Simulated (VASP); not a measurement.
# LiHF2 (R-3m) in VASP: G0W0 quasiparticle levels with LDA

Aim: the G0W0 quasiparticle levels of LiHF2 with LDA.

All numbers are computed with VASP 6.6.1; they aren't measurements. Logs are shortened: lines on timing, memory, paths and dates and some standing lists are left out, and cuts for length are marked.

## 1. The cell of the first run

The structure is trigonal, space group R-3m (No. 166). The conventional cell has a = 2.935 Å, b = 2.935 Å, c = 13.093 Å, α = 90.00°, β = 90.00°, γ = 120.00°. Li (site symmetry -3m) has 6 F at 1.99 Å within 2.6 Å. H (site symmetry -3m) has 2 F at 1.13 Å within 1.5 Å. F (site symmetry 3m) has 1 H at 1.13 Å within 1.5 Å.

## 2. G0W0 quasiparticle levels, LDA

The input, POSCAR:

```
LiHF2
1.0
    1.4677011457      0.8473776516      4.3644587005
   -1.4677011457      0.8473776516      4.3644587005
    0.0000000000     -1.6947553032      4.3644587005
Li H F
1 1 2
Direct
    0.0000000000      0.0000000000      0.0000000000
    0.5000000000      0.5000000000      0.5000000000
    0.4133992818      0.4133992818      0.4133992818
    0.5866007182      0.5866007182      0.5866007182
```

The input, INCAR.step1:

```
PREC = Accurate
ENCUT = 500
EDIFF = 1E-8
ISMEAR = 0
SIGMA = 0.01
LREAL = False
LASPH = True
NELM = 80
ALGO = Normal
LWAVE = True
LCHARG = False
GGA = CA
```

The input, INCAR.step2:

```
PREC = Accurate
ENCUT = 500
EDIFF = 1E-8
ISMEAR = 0
SIGMA = 0.01
LREAL = False
LASPH = True
NELM = 1
ALGO = Exact
LWAVE = True
LCHARG = False
GGA = CA
NBANDS = 130
LOPTICS = True
ISTART = 1
```

The input, INCAR.step3:

```
PREC = Accurate
ENCUT = 500
EDIFF = 1E-8
ISMEAR = 0
SIGMA = 0.01
LREAL = False
LASPH = True
ALGO = EVGW0
LWAVE = False
LCHARG = False
GGA = CA
NELMGW = 1
NBANDS = 130
ENCUTGW = 140.0
NOMEGA = 96
PRECFOCK = Fast
ISTART = 1
NBANDSGW = 16
OMEGAMAX = 20
```

The input, KPOINTS:

```
regular mesh
0
Gamma
  6 6 6
```

Potentials or basis: VASP PAW LDA potentials, release 64 (Li_GW, H_GW, F_GW).

The run is started by

```
$ cat potpaw_LDA.64/Li_GW/POTCAR potpaw_LDA.64/H_GW/POTCAR potpaw_LDA.64/F_GW/POTCAR > POTCAR
$ cp INCAR.step1 INCAR
$ mpirun -np 1 vasp_std > vasp.out
$ cp INCAR.step2 INCAR
$ mpirun -np 1 vasp_std > vasp.out
$ cp INCAR.step3 INCAR
$ mpirun -np 1 vasp_std > vasp.out
```

OUTCAR:

```text
PREC = Accurate
   ENCUT = 500
   EDIFF = 1E-8
   ISMEAR = 0
   LREAL = False
   LASPH = True
   GGA = CA
   NELMGW = 1
   ENCUTGW = 140.0
   PRECFOCK = Fast
   ISTART = 1

 ion  position               nearest neighbor table
   1  0.000  0.000  0.000-   4 1.99   4 1.99   3 1.99   3 1.99   4 1.99   3 1.99
   2  0.500  0.500  0.500-   3 1.13   4 1.13
   3  0.413  0.413  0.413-   2 1.13   1 1.99   1 1.99   1 1.99
   4  0.587  0.587  0.587-   2 1.13   1 1.99   1 1.99   1 1.99

  LATTYP: Found a trigonal (rhomboedric) cell.
 ALAT       =     4.6819542166
 COS(alpha) =     0.8034600066

  Lattice vectors:

 A1 = (   1.4677011457,   0.8473776516,   4.3644587005)
 A2 = (  -1.4677011457,   0.8473776516,   4.3644587005)
 A3 = (   0.0000000000,  -1.6947553032,   4.3644587005)

Analysis of symmetry for initial positions (statically):
=====================================================================
 Subroutine PRICEL returns:
 Original cell was already a primitive cell.

 Routine SETGRP: Setting up the symmetry group for a
 trigonal (rhombohedral) supercell.

 Subroutine GETGRP returns: Found 12 space group operations
 (whereof 12 operations were pure point group operations)
 out of a pool of 12 trial point group operations.

The static configuration has the point symmetry D_3d.

Analysis of symmetry for dynamics (positions and initial velocities):
=====================================================================
 Subroutine PRICEL returns:
 Original cell was already a primitive cell.

 Routine SETGRP: Setting up the symmetry group for a
 trigonal (rhombohedral) supercell.

 Subroutine GETGRP returns: Found 12 space group operations
 (whereof 12 operations were pure point group operations)
 out of a pool of 12 trial point group operations.

The dynamic configuration has the point symmetry D_3d.

 Subroutine INISYM returns: Found 12 space group operations
 (whereof 12 operations are pure point group operations),
 and found     1 'primitive' translations

----------------------------------------------------------------------------------------

                                     Primitive cell

  volume of cell :      32.5684

  direct lattice vectors                    reciprocal lattice vectors
     1.467701146  0.847377652  4.364458701     0.340668808  0.196685228  0.076374496
    -1.467701146  0.847377652  4.364458701    -0.340668808  0.196685228  0.076374496
     0.000000000 -1.694755303  4.364458701     0.000000000 -0.393370456  0.076374496

  length of vectors
     4.681954217  4.681954217  4.681954217     0.400716083  0.400716083  0.400716083

  position of ions in fractional coordinates (direct lattice)
     0.000000000  0.000000000  0.000000000
     0.500000000  0.500000000  0.500000000
     0.413399282  0.413399282  0.413399282
     0.586600718  0.586600718  0.586600718

  ion indices of the primitive-cell ions
   primitive index   ion index
                 1           1
                 2           2
                 3           3
                 4           4

----------------------------------------------------------------------------------------

 KPOINTS: regular mesh

Automatic generation of k-mesh.
 Grid dimensions read from file:
 generate k-points for:    6    6    6

 Generating k-lattice:

  Cartesian coordinates                     Fractional coordinates (reciprocal lattice)
     0.056778135  0.032780871  0.012729083     0.166666667  0.000000000 -0.000000000
    -0.056778135  0.032780871  0.012729083     0.000000000  0.166666667 -0.000000000
     0.000000000 -0.065561743  0.012729083    -0.000000000 -0.000000000  0.166666667

  Length of vectors
     0.066786014  0.066786014  0.066786014

  Shift w.r.t. Gamma in fractional coordinates (k-lattice)
     0.000000000  0.000000000  0.000000000

 Subroutine IBZKPT returns following result:
 ===========================================

 Found     32 irreducible k-points:

 Following reciprocal coordinates:
            Coordinates               Weight
  0.000000  0.000000  0.000000      1.000000
  0.166667  0.000000  0.000000      6.000000
  0.333333 -0.000000  0.000000      6.000000
  0.500000 -0.000000  0.000000      3.000000
  0.166667  0.166667  0.000000      6.000000
  0.333333  0.166667  0.000000     12.000000
[... 16 lines left out ...]
  0.500000  0.500000  0.166667      6.000000
 -0.333333  0.500000  0.166667     12.000000
 [... further k-points ...]
   k-points           NKPTS =     32   k-points in BZ     NKDIM =    216   number of bands    NBANDS=    130
   number of dos      NEDOS =    301   number of ions     NIONS =      4
   total plane-waves  NPLWV =  46656
   dimension x,y,z NGX =    36 NGY =   36 NGZ =   36
   dimension x,y,z NGXF=    72 NGYF=   72 NGZF=   72
   ions per type =               1   1   2
   NGX,Y,Z   is equivalent  to a cutoff of  12.78, 12.78, 12.78 a.u.
   NGXF,Y,Z  is equivalent  to a cutoff of  25.57, 25.57, 25.57 a.u.
 SYSTEM =  unknown system
   PREC   = accura    normal or accurate (medium, high low for compatibility)
   ISTART =      1    job   : 0-new  1-cont  2-samecut
   ICHARG =      0    charge: 1-file 2-atom 10-const
   ISPIN  =      1    spin polarized calculation?
   LNONCOLLINEAR =      F non collinear calculations
   LSORBIT =      F    spin-orbit coupling
   LASPH  =      T    aspherical Exc in radial PAW
   ENCUT  =  500.0 eV  36.75 Ry    6.06 a.u.   8.54  8.54  8.54*2*pi/ulx,y,z
   NELM   =     60;   NELMIN=  2; NELMDL=  0     # of ELM steps
   EDIFF  = 0.1E-07   stopping-criterion for ELM
   LREAL  =      F    real-space projection
   EDIFFG = 0.1E-06   stopping-criterion for IOM
   NSW    =      0    number of steps for IOM
   IBRION =     -1    ionic relax: 0-MD 1-quasi-New 2-CG
   NFREE  =      0    steps in history (QN), initial steepest desc. (CG)
   ISIF   =      0    stress and relaxation
   ISYM   =      3    0-nonsym 1-usesym 2-fastsym
   POTIM  = 0.5000    time-step for ionic-motion
   TEBEG  =    0.0;   TEEND  =   0.0 temperature during run
   PSTRESS=    0.0 pullay stress
   NELECT =      16.0000    total number of electrons
   NUPDOWN=      -1.0000    fix difference up-down
   EMIN   =  10.00;   EMAX   =-10.00  energy-range for DOS
   EFERMI =   0.00;   METHOD = LEGACY
   ISMEAR =     0;   SIGMA  =   0.01  broadening in eV -4-tet -1-fermi 0-gaus
   EFERMI_NEDOS =   21; number of points for ismear=-14 and -15
   IALGO  =     38    algorithm
   IMIX   =      4    mixing-type and parameters
     AMIX     =   0.40;   BMIX     =  1.00
     AMIX_MAG =   1.60;   BMIX_MAG =  1.00
  volume/ion in A,a.u.               =       8.14        54.95
  Fermi-wavevector in a.u.,A,eV,Ry     =   1.291763  2.441078 22.703373  1.668651
  Thomas-Fermi vector in A             =   2.423512
   LORBIT       =      0    0 simple, 1 ext, 2 COOP (PROOUT), +10 PAW based schemes
   GGA     = CA    functional components
   LHFCALC =     T    Hartree Fock is set to
   PRECFOCK=fast      Normal, Fast or Accurate (Low or Medium for compatibility)
   ENCUT4O =  -1.0   cutoff for four orbital integrals eV
   NKREDX  =     1    reduce k-point grid by
   NKREDY  =     1    reduce k-point grid by
   NKREDZ  =     1    reduce k-point grid by
   AEXX    =    1.0000 exact exchange contribution
   HFSCREEN=    0.0000 screening length (either q_TF or 0.3 A-1)
   HFSCREENC=   0.0000 screening length for correlation (either q_TF or 0.3 A-1)
   ENCUTFOCK=  -1.0 apply spherical cutoff to Coloumb kernel
   IVDW    =     0    specifies the selected vdW correction
   LEPSILON=     F    determine dielectric tensor
   LRPA    =     F    only Hartree local field effects (RPA)
   LRPAFORCE           =     F    calculate RPA forces
   ENCUTGW             = 140.0    cutoff for response function in eV
   ENCUTGWSOFT         = 112.0    soft cutoff for Coulomb kernel in GW response function in eV
   ENCUTLF             =  -1.0    cutoff for local field effects
   NELMGW              =     1    number of iterations in solving QP/BSE equation
   NELMHF              =     1    number of iterations in the inner HF iteration
   NKREDLFX            =     1    NKREDLFY  =   1   NKREDLFZ  =   1
 non-spin polarized calculation
 Gauss-broadening in eV      SIGMA  =   0.01
  energy-cutoff  :      500.00
  volume of cell :       32.57
 maximum number of plane-waves:       861
 NGX is ok and might be reduce to    36
   NGX = 17   NGY = 17   NGZ = 17
 maximum number of plane-waves:       128

 QP shifts <psi_nk| G(iteration)W_0 |psi_nk>: iteration 1
 for sc-GW calculations column KS-energies equals QP-energies in previous step
 and V_xc(KS)=  KS-energies - (<T + V_ion + V_H > + <T+V_H+V_ion>^1  + <V_x>^1)

 k-point   1 :       0.0000    0.0000    0.0000
  band No.  KS-energies  QP-energies   sigma(KS)   V_xc(KS)     V^pw_x(r,r')   Z            occupation Imag(sigma)

      1     -23.6624     -28.9494     -27.5533     -21.5650     -35.9737       0.8829       2.0000       1.1357
      2     -22.0988     -26.5169     -28.5890     -22.7863     -37.1608       0.7614       2.0000       0.8830
      3      -8.6706     -11.7558     -22.9025     -19.0342     -27.4053       0.7976       2.0000       0.0600
      4      -3.2850      -5.9636     -25.8971     -22.6101     -30.5892       0.8149       2.0000       0.0373
      5      -3.2850      -5.9636     -25.8971     -22.6101     -30.5892       0.8149       2.0000       0.0373
      6      -3.1687      -5.5595     -26.4673     -23.5683     -30.6118       0.8247       2.0000       0.0289
[... 8 lines left out ...]
     15      20.8200      23.1004      -5.9113      -8.5270      -2.3247       0.8718       0.0000      -0.0929
     16      20.8200      23.1004      -5.9113      -8.5270      -2.3247       0.8718       0.0000      -0.0929

 k-point   2 :       0.1667    0.0000    0.0000
  band No.  KS-energies  QP-energies   sigma(KS)   V_xc(KS)     V^pw_x(r,r')   Z            occupation Imag(sigma)

      1     -23.5716     -28.8095     -27.6389     -21.6730     -36.0754       0.8780       2.0000       1.1280
      2     -22.0560     -26.4625     -28.6479     -22.8403     -37.2163       0.7588       2.0000       0.8755
      3      -8.5373     -11.6065     -23.0293     -19.1857     -27.5322       0.7985       2.0000       0.0589
      4      -3.9664      -6.7439     -24.8146     -21.4078     -29.3534       0.8153       2.0000       0.0385
      5      -3.4720      -6.1702     -25.5433     -22.2365     -30.0950       0.8159       2.0000       0.0361
      6      -3.3847      -6.0897     -25.7391     -22.4182     -30.4181       0.8145       2.0000       0.0375
[... 8 lines left out ...]
     15      17.3067      19.5833      -5.3976      -7.9929      -1.9708       0.8772       0.0000      -0.0537
     16      20.8274      23.1951      -6.5495      -9.2841      -2.8892       0.8658       0.0000      -0.1081

 k-point   3 :       0.3333   -0.0000    0.0000
  band No.  KS-energies  QP-energies   sigma(KS)   V_xc(KS)     V^pw_x(r,r')   Z            occupation Imag(sigma)

      1     -23.3832     -28.5069     -27.8323     -21.9097     -36.2997       0.8651       2.0000       1.1065
      2     -21.9789     -26.3818     -28.7649     -22.9503     -37.3298       0.7572       2.0000       0.8648
      3      -8.2729     -11.3021     -23.2810     -19.4892     -27.7884       0.7989       2.0000       0.0570
      4      -5.0206      -7.9705     -23.4385     -19.8113     -27.8801       0.8133       2.0000       0.0429
      5      -4.1243      -6.9575     -24.5317     -21.0531     -29.0606       0.8145       2.0000       0.0393
      6      -3.5651      -6.3104     -25.4745     -22.1018     -30.1333       0.8140       2.0000       0.0379
[... 394 lines left out ...]
      1     -23.2080     -28.1871     -27.9712     -22.0799     -36.4434       0.8452       2.0000       1.0657
      2     -22.2128     -26.6775     -28.4889     -22.6658     -37.0581       0.7667       2.0000       0.8986
      3      -7.5818     -10.5827     -23.9814     -20.2506     -28.4739       0.8044       2.0000       0.0520
      4      -5.1796      -8.0477     -23.3290     -19.8111     -27.6393       0.8153       2.0000       0.0415
      5      -4.3638      -7.1574     -24.5420     -21.1211     -28.9171       0.8166       2.0000       0.0377
      6      -3.9438      -6.7299     -25.1182     -21.6924     -29.7774       0.8133       2.0000       0.0399
[... 8 lines left out ...]
     15      16.6220      19.2359      -6.0023      -8.9916      -2.5052       0.8744       0.0000      -0.0498
     16      20.5626      23.0301      -7.1728     -10.0354      -3.4588       0.8620       0.0000      -0.1101

 k-point  24 :      -0.3333    0.5000    0.1667
  band No.  KS-energies  QP-energies   sigma(KS)   V_xc(KS)     V^pw_x(r,r')   Z            occupation Imag(sigma)

      1     -23.1522     -28.1080     -28.0537     -22.1697     -36.5371       0.8422       2.0000       1.0602
      2     -22.1169     -26.5671     -28.6073     -22.7884     -37.1758       0.7648       2.0000       0.8872
      3      -7.6412     -10.6423     -23.9106     -20.1773     -28.4173       0.8039       2.0000       0.0527
      4      -5.2415      -8.1449     -23.2295     -19.6625     -27.5845       0.8140       2.0000       0.0429
      5      -4.6299      -7.4579     -24.1700     -20.7042     -28.5420       0.8160       2.0000       0.0394
      6      -4.3049      -7.1704     -24.5515     -21.0267     -29.1493       0.8130       2.0000       0.0410
[... 8 lines left out ...]
     15      16.6748      19.5053      -6.9860     -10.2459      -3.4519       0.8683       0.0000      -0.0488
     16      19.5432      22.0134      -6.4678      -9.3257      -2.7709       0.8643       0.0000      -0.0922

 [... further k-points ...]
```

Wall time 36 min (1 thread of Intel Xeon Platinum 8488C (Sapphire Rapids), shared host); peak memory 0.85 GiB.

Results:

| Quantity | Value |
| --- | --- |
| Quasiparticle gap | 12.72 eV |
| Least direct quasiparticle gap | 12.97 eV |
| Band gap of the starting levels on the mesh | 8.06 eV |
| Least direct gap of the starting levels on the mesh | 8.27 eV |

Caveat: the k points lie up to 0.42 Å⁻¹ apart; bands, screening cutoff and mesh are small and nothing is extrapolated, so the quasiparticle values aren't converged.
